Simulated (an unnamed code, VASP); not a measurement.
## One calculation of SnTe, two programs

INCAR

```
SYSTEM = SnTe
PREC = Accurate
ENCUT = 500
EDIFF = 1E-6
ISMEAR = 0
SIGMA = 0.03
LREAL = .FALSE.
LASPH = .TRUE.
NELM = 120
ALGO = Normal
ISIF = 2
LWAVE = .FALSE.
LCHARG = .FALSE.
GGA = PS
NBANDS = 17
GGA_COMPAT = .FALSE.
```

KPOINTS

```
Automatic mesh
0
G
  10 10 10
  0 0 0
```

The input POSCAR:

```
SnTe
1.0
    0.0000000000      3.1565000000      3.2354125000
    3.1565000000      0.0000000000      3.2354125000
    3.1565000000      3.1565000000      0.0000000000
Sn Te
1 1
Direct
    0.0000000000      0.0000000000      0.0000000000
    0.5000000000      0.5000000000      0.5000000000
```

Input for the unnamed code:

```yaml
crystal:
  lattice:
    - [0.0, 3.1565, 3.2354125]
    - [3.1565, 0.0, 3.2354125]
    - [3.1565, 3.1565, 0.0]
  atoms:
    - { symbol: Sn, position: [0.0, 0.0, 0.0] }
    - { symbol: Te, position: [0.5, 0.5, 0.5] }
basis:
  ecutwfc: 420
kpoints:
  mp_grid: { grid: [10, 10, 10] }
hamiltonian:
  xc: pbesol
scf:
  occupations: { method: gaussian, width: 0.03 }
output:
  forces: true
  stress: true
  eigenvalues: true
```

Change from the starting cell: strain +0.000 along x and y, +0.025 along z, atoms carried along.

Alike in both runs: task single point; functional PBEsol; k mesh 10 × 10 × 10; occupations gaussian, width 0.03 eV; no spin polarisation.

|  | VASP | unnamed code |
| --- | --- | --- |
| version | VASP 6.6.1 | unnamed code |
| potentials or method | VASP PAW PBE potentials, release 64 (Sn_d, Te) | scalar-relativistic, plane waves, PAW |
| plane-wave cutoff (eV) | 500 | 420 |
| valence electrons in the cell | 20 | 30 |

The unnamed code gave:

* gap on the k mesh at the Fermi level (eV): 0.09
* least direct gap on the mesh (eV): 0.09
* pressure (GPa): -1.5
* traceless stress, the component that is largest in VASP (GPa): -1.78

**Question.** Estimate VASP's values.

**Answer.** gap on the k mesh at the Fermi level (eV): 0.09; least direct gap on the mesh (eV): 0.09; pressure (GPa): -1.5; traceless stress, the component that is largest in VASP (GPa): -1.79.

VASP's potentials were made for PBE, not for PBEsol. With one functional, cell and mesh, what is left measures potentials, basis and numerics. VASP's potentials hold 20 valence electrons a cell and the unnamed code's 30, so a difference there can come from the potentials and not from the codes.

Spin-orbit coupling is off throughout.

Cost of the runs:

- unnamed code: 5.9 s of wall time on 1 thread of an Arm Neoverse V2, started by `dft run input.yaml --threads 1 --pin off --max-ram 2560MiB --backend cpu --events-out ev --progress --plain --runs-dir out`.

Each run was timed once on a host shared with other jobs, which can slow it. A run may also have computed things that aren't shown. The unnamed code was a development build.
